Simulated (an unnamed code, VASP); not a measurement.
TaSi2: VASP beside the unnamed code

```
Ta Si
1.0
     4.77768    0.00000    0.00000
    -2.38884    4.13759    0.00000
     0.00000    0.00000    6.56695
Ta Si
3 6
Direct
  0.00000 0.50000 0.16667
  0.50000 0.50000 0.83333
  0.50000 0.00000 0.50000
  0.84124 0.68247 0.50000
  0.15876 0.84124 0.83333
  0.68247 0.84124 0.16667
  0.15876 0.31753 0.50000
  0.84124 0.15876 0.83333
  0.31753 0.15876 0.16667
```

Alike in both runs: functional r2SCAN; k mesh 9 × 9 × 6; occupations fermi-dirac, width 0.15 eV; no spin polarisation.

The unnamed code relaxed the structure, and its values are those at the end. VASP's run is a single point on that final structure, the one shown.

|  | VASP | unnamed code |
| --- | --- | --- |
| version | VASP 6.6.1 | unnamed code |
| potentials or method | VASP PAW PBE potentials, release 64 (Ta_pv, Si) | scalar-relativistic, plane waves, PAW |
| plane-wave cutoff (eV) | 520 | 500 |
| valence electrons in the cell | 57 | 63 |

The unnamed code gave:

| Quantity | Value |
| --- | --- |
| gap on the k mesh at the Fermi level (eV) | none |
| pressure (GPa) | 0.0 |
| rms of the force components (eV/Å) | 0.000 |

Problem. Which values does VASP return?

Solution. gap on the k mesh at the Fermi level (eV): none; pressure (GPa): 0.1; rms of the force components (eV/Å): 0.004.

VASP's potentials were made for PBE, not for r2SCAN. A gap of «none» marks a metal or a gap that the smearing closes. The functional is the same, so the differences come from potentials, cutoffs and numerics. VASP's potentials hold 57 valence electrons a cell and the unnamed code's 63, so a difference there can come from the potentials and not from the codes.

Neither program's run includes spin-orbit coupling.

How long it took:

- unnamed code: 15 s of wall time on 8 threads of an Intel Xeon 6975P-C (Granite Rapids), started by `dft run input.yaml --threads 8 --pin off --max-ram 24576MiB --backend cpu --events-out ev --progress --plain --runs-dir out`.

Each time is that of a single run on a shared host, so it is rough. The unnamed code's time covers its whole relaxation, of 5 steps. The unnamed code was a development build. These times show the scale of the cost.
